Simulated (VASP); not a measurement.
A run of VASP 6.6.1 is set up as follows.

The input INCAR:

```
PREC = Accurate
ENCUT = 520
EDIFF = 1E-6
ISMEAR = 0
SIGMA = 0.1
LREAL = False
LASPH = True
NELM = 100
ALGO = Normal
ISIF = 2
LWAVE = False
LCHARG = False
GGA = PE
NBANDS = 22
```

File KPOINTS:

```
Automatic mesh
0
Gamma
  10 10 8
```

POSCAR

```
Hg2O
1.0
    3.6378974639     -0.1827685388     -0.0320455567
    0.2681202184      3.6318930615     -0.0662426716
    0.8754537787      0.8184399054      5.0625367950
Hg O
2 1
Direct
    0.2837173954      0.3099402660      0.2011714962
    0.9129492178      0.9392808817      0.6309946631
    0.4333720069      0.7896582023      0.9161191906
```

Potentials or basis: VASP PAW PBE potentials, release 64 (Hg, O).

Run with:

```console
$ cat potpaw_PBE.64/Hg/POTCAR potpaw_PBE.64/O/POTCAR > POTCAR
$ mpirun -np 1 vasp_std > vasp.out
```

(1) Estimate the pressure.

(2) Estimate the band gap on the k mesh.

Results:

(1) 0.8 GPa.

(2) zero (bands 15 and 16 overlap by 0.43 eV).

Caveat: semilocal functionals underestimate gaps, and a narrow one can read as zero; spin-orbit coupling is left out, which moves the levels of the heavy elements.

The PBE single point behind this (3 atoms in its input) took 5.5 min of wall time on one MPI rank of Intel Xeon Platinum 8488C (Sapphire Rapids). The host was shared, so the time is rough.
